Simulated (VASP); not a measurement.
Set up this calculation in VASP 6.6.1, as the native input.

```
Task                   : single point
Functional             : r2SCAN
Potentials or basis    : VASP PAW PBE potentials, release 64 (P, Ga_d, Sb)
Cutoff                 : 440 eV
k mesh                 : 2 × 2 × 2
Occupations            : fermi-dirac, width 0.086 eV
Spin                   : no spin polarisation
Dipole correction      : no
Further INCAR settings : ALGO = Normal; EDIFF = 1e-06; NBANDS = 86
```

Crystal: Ga2SbP.

```
CELL_PARAMETERS angstrom
8.18524 0.00000 0.00000
0.00000 8.18524 0.00000
0.00000 0.00000 5.80349
ATOMIC_POSITIONS crystal
P 0.98888 0.00126 0.01564
P 0.97524 0.51449 0.96049
P 0.49650 0.98971 0.01217
P 0.50433 0.50192 0.00623
Ga 0.00079 0.24410 0.77614
Ga 0.24914 0.98847 0.24880
Ga 0.99694 0.76965 0.75568
Ga 0.25659 0.50413 0.20824
Ga 0.50101 0.27122 0.75572
Ga 0.73758 0.00322 0.23102
Ga 0.49943 0.74934 0.78188
Ga 0.78240 0.49888 0.26056
Sb 0.24832 0.25949 0.49211
Sb 0.24191 0.73641 0.51242
Sb 0.75309 0.22803 0.49472
Sb 0.75193 0.75759 0.49181
```

The input as run:

POSCAR

```
Ga2SbP
1.0
    8.1852437475      0.0000000000      0.0000000000
    0.0000000000      8.1852437475      0.0000000000
    0.0000000000      0.0000000000      5.8034925878
P Ga Sb
4 8 4
Direct
   -0.0111211105      0.0012583620      0.0156381694
   -0.0247607776      0.5144873054     -0.0395112075
    0.4964987147     -0.0102945010      0.0121676730
    0.5043309799      0.5019243320      0.0062346939
    0.0007894695      0.2440990228      0.7761359099
    0.2491369913     -0.0115329492      0.2487989737
   -0.0030554985      0.7696464753      0.7556763335
    0.2565894266      0.5041270764      0.2082389151
    0.5010125693      0.2712222224      0.7557166540
    0.7375780351      0.0032201851      0.2310160614
    0.4994321643      0.7493406659      0.7818777971
    0.7823989361      0.4988806841      0.2605601674
    0.2483157573      0.2594862249      0.4921122853
    0.2419148484      0.7364114235      0.5124222966
    0.7530850870      0.2280303504      0.4947234715
    0.7519255614      0.7575878241      0.4918143612
```

INCAR.step1

```
SYSTEM = Ga2SbP
  PREC = Accurate
  ENCUT = 440
  ISMEAR = -1
  SIGMA = 0.086
  LREAL = .False.
  LASPH = .True.
  NELM = 120
  NBANDS = 86
  GGA = PE
  ALGO = Normal
  EDIFF = 1E-5
  LWAVE = .True.
  LCHARG = .False.
  GGA_COMPAT = .False.
```

INCAR.step2

```
SYSTEM = Ga2SbP
  PREC = Accurate
  ENCUT = 440
  EDIFF = 1E-6
  ISMEAR = -1
  SIGMA = 0.086
  LREAL = .False.
  LASPH = .True.
  NELM = 120
  ALGO = Normal
  ISIF = 2
  LWAVE = .False.
  LCHARG = .True.
  METAGGA = R2SCAN
  LMIXTAU = .True.
  LELF = .True.
  LVHAR = .True.
  NBANDS = 86
  ISTART = 1
  GGA_COMPAT = .False.
```

KPOINTS

```
regular mesh
0
Gamma
  2 2 2
  0 0 0
```

Potentials or basis: VASP PAW PBE potentials, release 64 (P, Ga_d, Sb).

Run with:

```sh
$ cat potpaw_PBE.64/P/POTCAR potpaw_PBE.64/Ga_d/POTCAR potpaw_PBE.64/Sb/POTCAR > POTCAR
$ cp INCAR.step1 INCAR
$ mpirun -np 1 vasp_std > vasp.out
$ cp INCAR.step2 INCAR
$ mpirun -np 1 vasp_std > vasp.out
```

Results of the run:

* Pressure: 1.1 GPa
* Largest force: 2.335 eV/Å
* Band gap on the k mesh: 0.55 eV (least direct gap 0.63 eV)

Caveat: the k points lie up to 0.54 Å⁻¹ apart; the atoms stand as in a frame of molecular dynamics; semilocal functionals underestimate gaps, and a narrow one can read as zero; the PAW data sets were made with another functional, which shifts forces and pressure a little; spin-orbit coupling is left out, which moves the levels of the heavy elements.

Wall time 23 min on 1 thread of Intel(R) Xeon(R) Platinum 8259CL CPU @ 2.50GHz (Skylake/Cascade Lake), on a shared host, peak memory 0.43 GiB.
